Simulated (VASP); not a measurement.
# NdBi2S3 (R-3m) in VASP: relaxation of cell and atoms with PBE

Aim: the relaxation of cell and atoms of NdBi2S3 with PBE.

Program: VASP 6.6.1. These are calculated values, not measurements. Logs are shortened: lines on timing, memory, paths and dates and some standing lists are left out, and cuts for length are marked.

## Step 1: The cell of the first run

The structure is trigonal, space group R-3m (No. 166). Conventional cell: a = 5.470 Å, b = 5.470 Å, c = 20.065 Å, α = 90.00°, β = 90.00°, γ = 120.00°. Within 4.3 Å of Nd (site symmetry -3m) lie 6 Bi at 3.30 Å and 6 S at 3.39 Å. Bi (site symmetry 3m) has 2 S at 2.18 to 2.40 Å within 2.9 Å. Within 2.9 Å of S (site symmetry 3m) lie 1 Bi at 2.18 Å. S (site symmetry -3m) has 2 Bi at 2.40 Å within 3.2 Å.

The cell was generated, and may not be a known phase.

## Step 2: Relaxation of cell and atoms, PBE

File INCAR:

```
ALGO = Normal ; EDIFF = 1E-7
EDIFFG = -0.08 ; ENCUT = 500
GGA = PE ; GGA_COMPAT = F
IBRION = 2 ; ISIF = 3
ISMEAR = 0 ; LASPH = T
LCHARG = F ; LMAXMIX = 6
LREAL = F ; LWAVE = F
NELM = 200 ; NELMIN = 4
NSW = 36 ; PREC = Accurate
SIGMA = 0.2
```

File KPOINTS:

```
k-points
0
Gamma
  4 4 4
```

File POSCAR:

```
NdBi2S3
1.0
    2.7352334700      1.5791877800      6.6883035900
   -2.7352334700      1.5791877800      6.6883035900
    0.0000000000     -3.1583755600      6.6883035900
Nd Bi S
1 2 3
Direct
    0.5000000000      0.5000000000      0.5000000000
    0.1195158100      0.1195158100      0.1195158100
    0.8804841900      0.8804841900      0.8804841900
    0.7718685700      0.7718685700      0.7718685700
    0.2281314300      0.2281314300      0.2281314300
    0.0000000000      0.0000000000      0.0000000000
```

Potentials or basis: VASP PAW PBE potentials, release 64 (Nd_3, Bi_d, S), 4f in core.

Started as:

```bash
$ cat potpaw_PBE.64/Nd_3/POTCAR potpaw_PBE.64/Bi_d/POTCAR potpaw_PBE.64/S/POTCAR > POTCAR
$ mpirun -np 1 vasp_std > vasp.out
```

OUTCAR:

```text
EDIFF = 1E-7
   EDIFFG = -0.08
   ENCUT = 500
   GGA = PE
   IBRION = 2
   ISIF = 3
   ISMEAR = 0
   LASPH = T
   LREAL = F
   NELM = 200
   NELMIN = 4
   NSW = 36
   PREC = Accurate

 ion  position               nearest neighbor table
   1  0.500  0.500  0.500-   2 3.30   3 3.30   2 3.30   2 3.30   3 3.30   3 3.30
   2  0.120  0.120  0.120-   5 2.18   6 2.40   4 3.17   4 3.17   4 3.17   1 3.30   1 3.30   1 3.30
                             3 3.68   3 3.68   3 3.68
   3  0.880  0.880  0.880-   4 2.18   6 2.40   5 3.17   5 3.17   5 3.17   1 3.30   1 3.30   1 3.30
                             2 3.68   2 3.68   2 3.68
   4  0.772  0.772  0.772-   3 2.18   2 3.17   2 3.17   2 3.17
   5  0.228  0.228  0.228-   2 2.18   3 3.17   3 3.17   3 3.17
   6  0.000  0.000  0.000-   2 2.40   3 2.40

  LATTYP: Found a trigonal (rhomboedric) cell.
 ALAT       =     7.3965357494
 COS(alpha) =     0.7264970100

  Lattice vectors:

 A1 = (   2.7352334700,   1.5791877800,   6.6883035900)
 A2 = (  -2.7352334700,   1.5791877800,   6.6883035900)
 A3 = (   0.0000000000,  -3.1583755600,   6.6883035900)

Analysis of symmetry for initial positions (statically):
=====================================================================
 Subroutine PRICEL returns:
 Original cell was already a primitive cell.

 Routine SETGRP: Setting up the symmetry group for a
 trigonal (rhombohedral) supercell.

 Subroutine GETGRP returns: Found 12 space group operations
 (whereof 12 operations were pure point group operations)
 out of a pool of 12 trial point group operations.

The static configuration has the point symmetry D_3d.

Analysis of symmetry for dynamics (positions and initial velocities):
=====================================================================
 Subroutine PRICEL returns:
 Original cell was already a primitive cell.

 Routine SETGRP: Setting up the symmetry group for a
 trigonal (rhombohedral) supercell.

 Subroutine GETGRP returns: Found 12 space group operations
 (whereof 12 operations were pure point group operations)
 out of a pool of 12 trial point group operations.

The dynamic configuration has the point symmetry D_3d.

 Subroutine INISYM returns: Found 12 space group operations
 (whereof 12 operations are pure point group operations),
 and found     1 'primitive' translations

----------------------------------------------------------------------------------------

                                     Primitive cell

  volume of cell :     173.3386

  direct lattice vectors                    reciprocal lattice vectors
     2.735233470  1.579187780  6.688303590     0.182799752  0.105539486  0.049838248
    -2.735233470  1.579187780  6.688303590    -0.182799752  0.105539486  0.049838248
     0.000000000 -3.158375560  6.688303590     0.000000000 -0.211078972  0.049838248

  length of vectors
     7.396535749  7.396535749  7.396535749     0.216882879  0.216882879  0.216882880

  position of ions in fractional coordinates (direct lattice)
     0.500000000  0.500000000  0.500000000
     0.119515810  0.119515810  0.119515810
     0.880484190  0.880484190  0.880484190
     0.771868570  0.771868570  0.771868570
     0.228131430  0.228131430  0.228131430
     0.000000000  0.000000000  0.000000000

  ion indices of the primitive-cell ions
   primitive index   ion index
                 1           1
                 2           2
                 3           3
                 4           4
                 5           5
                 6           6

----------------------------------------------------------------------------------------

 KPOINTS: k-points

Automatic generation of k-mesh.
 Grid dimensions read from file:
 generate k-points for:    4    4    4

 Generating k-lattice:

  Cartesian coordinates                     Fractional coordinates (reciprocal lattice)
     0.045699938  0.026384872  0.012459562     0.250000000  0.000000000  0.000000000
    -0.045699938  0.026384872  0.012459562     0.000000000  0.250000000  0.000000000
     0.000000000 -0.052769743  0.012459562     0.000000000  0.000000000  0.250000000

  Length of vectors
     0.054220720  0.054220720  0.054220720

  Shift w.r.t. Gamma in fractional coordinates (k-lattice)
     0.000000000  0.000000000  0.000000000

 Subroutine IBZKPT returns following result:
 ===========================================

 Found     13 irreducible k-points:

 Following reciprocal coordinates:
            Coordinates               Weight
  0.000000  0.000000  0.000000      1.000000
  0.250000 -0.000000  0.000000      6.000000
  0.500000 -0.000000  0.000000      3.000000
  0.250000  0.250000  0.000000      6.000000
  0.500000  0.250000  0.000000     12.000000
 -0.250000  0.250000  0.000000      6.000000
  0.500000  0.500000  0.000000      3.000000
  0.250000  0.250000  0.250000      2.000000
  0.500000  0.250000  0.250000      6.000000
 -0.250000  0.250000  0.250000      6.000000
  0.500000  0.500000  0.250000      6.000000
 -0.250000  0.500000  0.250000      6.000000
  0.500000  0.500000  0.500000      1.000000
   k-points           NKPTS =     13   k-points in BZ     NKDIM =     13   number of bands    NBANDS=     35
   number of dos      NEDOS =    301   number of ions     NIONS =      6
   total plane-waves  NPLWV = 157464
   dimension x,y,z NGX =    54 NGY =   54 NGZ =   54
   dimension x,y,z NGXF=   108 NGYF=  108 NGZF=  108
   ions per type =               1   2   3
   NGX,Y,Z   is equivalent  to a cutoff of  12.14, 12.14, 12.14 a.u.
   NGXF,Y,Z  is equivalent  to a cutoff of  24.27, 24.27, 24.27 a.u.
 SYSTEM =  unknown system
   PREC   = accura    normal or accurate (medium, high low for compatibility)
   ISTART =      0    job   : 0-new  1-cont  2-samecut
   ICHARG =      2    charge: 1-file 2-atom 10-const
   ISPIN  =      1    spin polarized calculation?
   LNONCOLLINEAR =      F non collinear calculations
   LSORBIT =      F    spin-orbit coupling
   LASPH  =      T    aspherical Exc in radial PAW
   ENCUT  =  500.0 eV  36.75 Ry    6.06 a.u.  13.49 13.49 13.49*2*pi/ulx,y,z
   NELM   =    200;   NELMIN=  4; NELMDL= -5     # of ELM steps
   EDIFF  = 0.1E-06   stopping-criterion for ELM
   LREAL  =      F    real-space projection
   EDIFFG = -.8E-01   stopping-criterion for IOM
   NSW    =     36    number of steps for IOM
   IBRION =      2    ionic relax: 0-MD 1-quasi-New 2-CG
   NFREE  =      1    steps in history (QN), initial steepest desc. (CG)
   ISIF   =      3    stress and relaxation
   ISYM   =      2    0-nonsym 1-usesym 2-fastsym
   POTIM  = 0.5000    time-step for ionic-motion
   TEBEG  =    0.0;   TEEND  =   0.0 temperature during run
   PSTRESS=    0.0 pullay stress
   NELECT =      59.0000    total number of electrons
   NUPDOWN=      -1.0000    fix difference up-down
   EMIN   =  10.00;   EMAX   =-10.00  energy-range for DOS
   EFERMI =   0.00;   METHOD = LEGACY
   ISMEAR =     0;   SIGMA  =   0.20  broadening in eV -4-tet -1-fermi 0-gaus
   EFERMI_NEDOS =   21; number of points for ismear=-14 and -15
   IALGO  =     38    algorithm
   IMIX   =      4    mixing-type and parameters
     AMIX     =   0.40;   BMIX     =  1.00
     AMIX_MAG =   1.60;   BMIX_MAG =  1.00
  volume/ion in A,a.u.               =      28.89       194.96
  Fermi-wavevector in a.u.,A,eV,Ry     =   1.143037  2.160027 17.776475  1.306534
  Thomas-Fermi vector in A             =   2.279733
   LORBIT       =      0    0 simple, 1 ext, 2 COOP (PROOUT), +10 PAW based schemes
   GGA     = PE    functional components
   LHFCALC =     F    Hartree Fock is set to
   AEXX    =    0.0000 exact exchange contribution
   IVDW    =     0    specifies the selected vdW correction
   LEPSILON=     F    determine dielectric tensor
   LRPA    =     F    only Hartree local field effects (RPA)
 conjugate gradient relaxation of ions
 non-spin polarized calculation
 Gauss-broadening in eV      SIGMA  =   0.20
  energy-cutoff  :      500.00
  volume of cell :      173.34
 maximum number of plane-waves:      4420
 NGX is ok and might be reduce to    54

--------------------------------------- Ionic step        1  -------------------------------------------

 number of electron      59.0000003 magnetization

 Free energy of the ion-electron system (eV)
  ---------------------------------------------------
  ext. energy  EPLUGINS =         0.00000000
  ---------------------------------------------------
  free energy    TOTEN  =       -21.37721700 eV

  energy without entropy =      -21.29321106  energy(sigma->0) =      -21.33521403

 E-fermi :   5.0036     XC(G=0):  -8.9561

 val. band max:        4.9346607598   @ k =   0.5000   0.5000   0.0000
 cond. band min:       5.0396171244   @ k =  -0.2500   0.2500   0.2500
 fundamental gap:      0.1049563646
 Fermi energy:         5.0035915693

 k-point     1 :       0.0000    0.0000    0.0000
  band No.  band energies     occupation
      1     -33.8303      2.00000
      2     -18.6436      2.00000
      3     -18.6014      2.00000
      4     -18.2173      2.00000
      5     -18.2173      2.00000
      6     -18.2060      2.00000
[... 596 lines left out ...]
  FREE ENERGIE OF THE ION-ELECTRON SYSTEM (eV)
  ---------------------------------------------------
  free  energy   TOTEN  =       -25.2027596646 eV

  energy  without entropy=      -25.1534974366  energy(sigma->0) =      -25.17812855

[... ionic steps 4 to 24 ...]

--------------------------------------- Ionic step       25  -------------------------------------------

 number of electron      59.0000037 magnetization

------------------------ aborting loop because EDIFF is reached ----------------------------------------

  FORCE on cell =-STRESS in cart. coord.  units (eV):
  Direction    XX          YY          ZZ          XY          YZ          ZX
  --------------------------------------------------------------------------------------
  -------------------------------------------------------------------------------------
  Total       -0.1215672     -0.1215672     -0.0323161      0.0000000      0.0000000     -0.0000000
  in kB       -0.9808961     -0.9808961     -0.2607506      0.0000000      0.0000000     -0.0000000
  external PRESSURE =      -0.7408476 kB  Pullay stress =       0.0000000 kB
[... 65 lines left out ...]
  energy  without entropy=      -26.8657833745  energy(sigma->0) =      -26.92227118

--------------------------------------- Ionic step       27  -------------------------------------------

 number of electron      59.0000005 magnetization

 Free energy of the ion-electron system (eV)
  ---------------------------------------------------
  ext. energy  EPLUGINS =         0.00000000
  ---------------------------------------------------
  free energy    TOTEN  =       -26.98499471 eV

  energy without entropy =      -26.87319730  energy(sigma->0) =      -26.92909601

 E-fermi :   3.6382     XC(G=0):  -8.4546

 val. band max:        3.6218995495   @ k =  -0.2500   0.2500   0.0000
 cond. band min:       3.7020172438   @ k =   0.2500   0.2500   0.0000
 fundamental gap:      0.0801176943
 Fermi energy:         3.6381694406

 k-point     1 :       0.0000    0.0000    0.0000
  band No.  band energies     occupation
      1     -34.7111      2.00000
      2     -19.7190      2.00000
      3     -19.7037      2.00000
      4     -19.6436      2.00000
      5     -19.6436      2.00000
      6     -19.6423      2.00000
[... 516 lines left out ...]
  FREE ENERGIE OF THE ION-ELECTRON SYSTEM (eV)
  ---------------------------------------------------
  free  energy   TOTEN  =       -26.9849947112 eV

  energy  without entropy=      -26.8731973043  energy(sigma->0) =      -26.92909601

 reached required accuracy - stopping structural energy minimisation
```

Wall time 60 min (1 thread of AMD EPYC 7R13 (Zen 3), shared host); peak memory 0.44 GiB.

Results:

```yaml
Free_energy: -26.9850 eV
Relaxed_volume: 33.07 Å³/atom
Relaxed_cell: a = 10.133 Å, b = 10.133 Å, c = 10.133 Å, α = 27.69°, β = 27.69°, γ = 27.69°
Space_group_after_relaxing_to_0.1_Å: R-3m (No. 166)
Energy_gained_by_relaxing: 934.6 meV/atom
Ionic_steps: 27
Pressure_after_relaxing: -0.1 GPa
Largest_force_after_relaxing: 0.076 eV/Å
Band_gap_on_the_k_mesh: zero (an odd number of electrons rules out a gap without spin polarisation)
```

Forces in eV/Å, atoms in the order of the input:
```
Nd   0.000  0.000  0.000
Bi   0.000  0.000 -0.076
Bi   0.000  0.000  0.076
S    0.000  0.000 -0.027
S    0.000  0.000  0.027
S    0.000  0.000  0.000
```

Step by step:
```tsv
step	energy change (eV)	largest force (eV/Å)	pressure (GPa)	volume (Å³)
1	0.0000	6.4746	15.62	173.34
2	-1.4795	1.5109	-7.63	246.62
3	-3.8255	1.2795	-3.10	204.32
4	-3.8559	1.1622	-2.56	202.40
5	-3.8707	0.9808	-1.80	199.91
6	-4.1683	0.9784	-0.60	191.47
7	-4.3403	1.0459	1.57	181.26
8	-4.6022	0.9671	1.04	184.04
9	-4.9982	0.9347	0.42	190.31
10	-4.9385	2.7492	0.82	202.53
11	-5.1240	1.4325	0.57	196.08
12	-5.2550	1.0363	-0.24	199.02
13	-5.3885	0.4678	-1.72	205.30
14	-5.3917	0.4438	-1.89	206.06
15	-5.4530	0.3755	-1.17	202.04
16	-5.5016	0.2762	0.19	195.28
17	-5.5029	0.2596	0.49	193.92
18	-5.5137	0.2567	0.45	194.23
19	-5.5455	0.2443	0.33	195.15
20	-5.5932	0.0863	0.17	196.99
21	-5.5039	0.5520	0.36	200.68
22	-5.5987	0.0266	0.17	197.63
23	-5.5988	0.0259	0.17	197.73
24	-5.5976	0.1735	-0.43	199.83
25	-5.5998	0.0839	-0.07	198.57
26	-5.6015	0.0825	-0.10	198.53
27	-5.6078	0.0763	-0.15	198.42
```

Final structure:
```xyz
6
Lattice="2.4252 1.4002 9.7384 -2.4252 1.4002 9.7384 0.0000 -2.8004 9.7384" Properties=species:S:1:pos:R:3 pbc="T T T"
Nd    0.0000    0.0000   14.6077
Bi    0.0000    0.0000    2.4955
Bi    0.0000    0.0000   26.7198
S     0.0000    0.0000   23.4285
S     0.0000    0.0000    5.7869
S     0.0000    0.0000    0.0000
```

Levels at points of the mesh, in eV from the Fermi level:
```
           k point  band 26  band 27  band 28  band 29  band 30  band 31  band 32  band 33  band 34  band 35
(0.00, 0.00, 0.00)    -1.85    -1.85    -1.00    -0.54    -0.54     0.82     0.82     0.83     2.22     2.48
(0.50, 0.00, 0.00)    -2.06    -2.05    -1.63    -0.68     0.29     0.41     0.60     1.91     1.98     2.65
(0.50, 0.50, 0.00)    -2.29    -2.08    -1.42    -0.19    -0.10     0.41     0.65     1.42     2.29     2.91
(0.50, 0.50, 0.50)    -2.12    -2.12    -2.11    -0.04    -0.04     0.12     0.12     0.93     2.17     2.66
```

Caveat: a cell axis changed by over 15 % at a fixed basis, so the end point is rough; spin-orbit coupling is left out, which moves the levels of the heavy elements; the 4f electrons are frozen in the core, so they carry no moment and show no levels; an odd number of electrons without spin polarisation forces a metal; a magnetic or distorted state may lie lower; the run has no spin polarisation; the relaxation stopped at a loose force limit of 0.08 eV/Å, so its end isn't a converged minimum.

The gap in the log of VASP goes by the Fermi energy; the results here count the filled bands.